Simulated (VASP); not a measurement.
Set up this calculation in VASP 6.6.1, as the native input.

* Task: single point
* Functional: LDA
* Potentials or basis: VASP PAW LDA potentials, release 64 (C)
* Cutoff: 600 eV
* k mesh: 6 × 6 × 1
* Occupations: gaussian, width 0.1 eV
* Spin: no spin polarisation
* Dipole correction: no
* Further INCAR settings: ALGO = Normal; EDIFF = 1e-06; NBANDS = 16

The structure of C lies in POSCAR:

```
C
1.0
    1.2280479700     -2.1270618200      0.0000000000
    1.2280479700      2.1270618200      0.0000000000
    0.0000000000      0.0000000000      7.1732677600
C
4
Direct
    0.0833794600      0.9166205400      0.7531376000
    0.5833794600      0.4166205400      0.2468624000
    0.9166205400      0.0833794600      0.2468624000
    0.4166205400      0.5833794600      0.7531376000
```

These files were run (other wordings do the same):

INCAR

```
SYSTEM = C
ALGO = Normal
EDIFF = 1E-6
ENCUT = 600
GGA = CA
GGA_COMPAT = .False.
ISIF = 2
ISMEAR = 0
LASPH = .True.
LCHARG = .False.
LREAL = .False.
LWAVE = .False.
NBANDS = 16
NELM = 120
PREC = Accurate
SIGMA = 0.1
```

KPOINTS

```
k-points
0
Gamma
  6 6 1
  0 0 0
```

Potentials or basis: VASP PAW LDA potentials, release 64 (C).

Launch:

```console
$ cat potpaw_LDA.64/C/POTCAR > POTCAR
$ mpirun -np 1 vasp_std > vasp.out
```

It gave:

The pressure is -3.0 GPa and the largest force is 0.037 eV/Å.

Caveat: the k points lie up to 0.88 Å⁻¹ apart, too coarse for converged energies, forces and pressures.

Run time: 4.8 s on 1 thread of Intel(R) Xeon(R) Platinum 8488C (Sapphire Rapids) (shared host), peak memory 0.13 GiB.
